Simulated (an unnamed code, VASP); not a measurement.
**Au in VASP and in the unnamed code**

The input POSCAR:

```
Au
1.0
    2.9000000000      0.0000000000      0.0000000000
   -1.4500000000      2.5114736710      0.0000000000
    0.0000000000      0.0000000000      4.8800000000
Au
2
Direct
    0.6666666667      0.3333333333      0.2500000000
    0.3333333333      0.6666666667      0.7500000000
```

INCAR.step1

```
SYSTEM = Au
ALGO = Normal
EDIFF = 1E-5
ENCUT = 600
GGA = PE
ISMEAR = -1
LASPH = .True.
LCHARG = .False.
LREAL = .False.
LWAVE = .True.
NBANDS = 18
NELM = 80
PREC = Accurate
SIGMA = 0.05
```

Contents of INCAR.step2:

```
SYSTEM = Au
AEXX = 0.2
AGGAC = 0.81
AGGAX = 0.72
ALDAC = 0.19
ALGO = Normal
EDIFF = 1E-7
EDIFFG = -0.01
ENCUT = 600
GGA = B3
IBRION = 2
ISIF = 3
ISMEAR = -1
ISTART = 1
LASPH = .True.
LCHARG = .False.
LHFCALC = .True.
LREAL = .False.
LWAVE = .False.
NELM = 80
NSW = 60
PREC = Accurate
PRECFOCK = Normal
SIGMA = 0.05
```

KPOINTS

```
k-points
0
Gamma
  6 6 3
  0 0 0
```

input

```
crystal:
  lattice:
    - [2.9, 0.0, 0.0]
    - [-1.45, 2.511473671, 0.0]
    - [0.0, 0.0, 4.88]
  atoms:
    - { symbol: Au, position: [0.6666666667, 0.3333333333, 0.25] }
    - { symbol: Au, position: [0.3333333333, 0.6666666667, 0.75] }
hamiltonian:
  xc: b3lyp
  pseudopotentials: { kind: paw }
kpoints:
  mp_grid: { grid: [6, 6, 3] }
scf:
  occupations: { method: fermi_dirac, width: 0.05 }
output:
  forces: true
  stress: true
  eigenvalues: true
relax:
  f_tol: 0.01
  max_steps: 40
  cell: { stress_tol: 0.05 }
```

Alike in both runs: task relaxation of cell and atoms; functional B3LYP; k mesh 6 × 6 × 3; occupations fermi-dirac, width 0.05 eV; no spin polarisation.

|  | VASP | unnamed code |
| --- | --- | --- |
| version | VASP 6.6.1 | unnamed code |
| potentials or method | VASP PAW PBE potentials, release 64 (Au) | unnamed-code PAW |
| plane-wave cutoff (eV) | 600 | 420 |
| valence electrons in the cell | 22 | 38 |

VASP gave:

```
gap on the k mesh at the Fermi level, each at its own relaxed structure (eV)  : none
relaxed volume (Å³/atom)                                                      : 19.35
relaxed length of the cell vector where the two differ most in proportion (Å) : 2.906
```

**Question.** What did the unnamed code give for the same quantities?

**Answer.** gap on the k mesh at the Fermi level, each at its own relaxed structure (eV): none; relaxed volume (Å³/atom): 19.30; relaxed length of the cell vector where the two differ most in proportion (Å): 2.901.

VASP's potentials were made for PBE, not for B3LYP. A gap of «none» marks a metal or a gap that the smearing closes. VASP's potentials hold 22 valence electrons a cell and the unnamed code's 38, so a difference there can come from the potentials and not from the codes.

The k mesh is coarse, so the values compare programs but aren't converged. Neither program's run includes spin-orbit coupling. Noted on the unnamed code's run: the plane-wave basis is chosen anew once the cell has moved, so the energies of steps on either side of that aren't comparable.

Cost of the runs:

- unnamed code: 30 s of wall time on 1 NVIDIA H100 GPU, with 2 threads of an AMD EPYC 7R13 (Zen 3).

Each run was timed once on a host shared with other jobs, which can slow it. The unnamed code's time covers its whole relaxation, of 6 steps. The unnamed code was a development build. These times show the scale of the cost.
